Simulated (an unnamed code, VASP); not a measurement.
SiO2 in VASP and in the unnamed code

File INCAR:

```
SYSTEM = SiO2
PREC = Accurate
ENCUT = 600
EDIFF = 1E-7
ISMEAR = -1
SIGMA = 0.05
LREAL = .FALSE.
LASPH = .TRUE.
NELM = 120
ALGO = Normal
ISIF = 3
LWAVE = .FALSE.
LCHARG = .FALSE.
GGA = PE
IBRION = 2
NSW = 60
EDIFFG = -0.01
GGA_COMPAT = .FALSE.
NELMIN = 4
```

KPOINTS

```
Automatic mesh
0
G
  6 6 6
  0 0 0
```

File POSCAR:

```
SiO2
1.0
   -4.4720405200      4.4720405200      2.6117703500
    4.4720405200     -4.4720405200      2.6117703500
    4.4720405200      4.4720405200     -2.6117703500
Si O
4 8
Direct
    0.8231114200      0.8231114200      0.6462228400
    0.1768885800      0.8231114200      0.0000000000
    0.8231114200      0.1768885800      0.0000000000
    0.1768885800      0.1768885800      0.3537771600
    0.0000000000      0.7914513400      0.7914513400
    0.2085486600      0.0000000000      0.2085486600
    0.7914513400      0.0000000000      0.7914513400
    0.0000000000      0.2085486600      0.2085486600
    0.0000000000      0.0000000000      0.5000000000
    0.5000000000      0.0000000000      0.0000000000
    0.0000000000      0.5000000000      0.0000000000
    0.5000000000      0.5000000000      0.5000000000
```

The input input.yaml:

```yaml
crystal:
  lattice:
    - [-4.47204052, 4.47204052, 2.61177035]
    - [4.47204052, -4.47204052, 2.61177035]
    - [4.47204052, 4.47204052, -2.61177035]
  atoms:
    - { symbol: Si, position: [0.82311142, 0.82311142, 0.64622284] }
    - { symbol: Si, position: [0.17688858, 0.82311142, 0.0] }
    - { symbol: Si, position: [0.82311142, 0.17688858, 0.0] }
    - { symbol: Si, position: [0.17688858, 0.17688858, 0.35377716] }
    - { symbol: O, position: [0.0, 0.79145134, 0.79145134] }
    - { symbol: O, position: [0.20854866, 0.0, 0.20854866] }
    - { symbol: O, position: [0.79145134, 0.0, 0.79145134] }
    - { symbol: O, position: [0.0, 0.20854866, 0.20854866] }
    - { symbol: O, position: [0.0, 0.0, 0.5] }
    - { symbol: O, position: [0.5, 0.0, 0.0] }
    - { symbol: O, position: [0.0, 0.5, 0.0] }
    - { symbol: O, position: [0.5, 0.5, 0.5] }
hamiltonian:
  xc: pbe
  pseudopotentials: { kind: paw }
kpoints:
  mp_grid: { grid: [6, 6, 6] }
scf:
  occupations: { method: fermi_dirac, width: 0.05 }
output:
  forces: true
  stress: true
  eigenvalues: true
  write_density: true
  write_potential: true
  elf: true
  volumetric_format: npy
relax:
  f_tol: 0.01
  max_steps: 40
  cell: { stress_tol: 0.05 }
```

Alike in both runs: task relaxation of cell and atoms; functional PBE; k mesh 6 × 6 × 6; occupations fermi-dirac, width 0.05 eV; no spin polarisation.

|  | VASP | unnamed code |
| --- | --- | --- |
| version | VASP 6.6.1 | unnamed code |
| potentials or method | VASP PAW PBE potentials, release 64 (Si, O) | unnamed-code PAW |
| plane-wave cutoff (eV) | 600 | 420 |
| valence electrons in the cell | 64 | 64 |

The unnamed code gave:

| Item | Value |
| --- | --- |
| gap on the k mesh at the Fermi level, each at its own relaxed structure (eV) | 5.36 |
| relaxed volume (Å³/atom) | 17.83 |
| relaxed length of the cell vector where the two differ most in proportion (Å) | 6.895 |

Q: What did VASP give for the same quantities?

A: gap on the k mesh at the Fermi level, each at its own relaxed structure (eV): 5.36; relaxed volume (Å³/atom): 17.82; relaxed length of the cell vector where the two differ most in proportion (Å): 6.892.

Noted on the unnamed code's run: the plane-wave basis is chosen anew once the cell has moved, so the energies of steps on either side of that aren't comparable.

Time and hardware:

|  | VASP | unnamed code |
| --- | --- | --- |
| wall time | not given | 48 s |
| run on | 1 core | 4 threads |
| processor | Intel Xeon 6975P-C (Granite Rapids) | Arm Neoverse V1 |
| launch command | `mpirun -np 1 vasp_std > vasp.out` | `dft run input.yaml --threads 4 --pin off --max-ram 11264MiB --backend cpu --events-out ev --progress --plain --runs-dir out` |

Each time is that of a single run on a shared host, so it is rough. The unnamed code's time covers its whole relaxation, of 9 steps. The unnamed code was a development build.
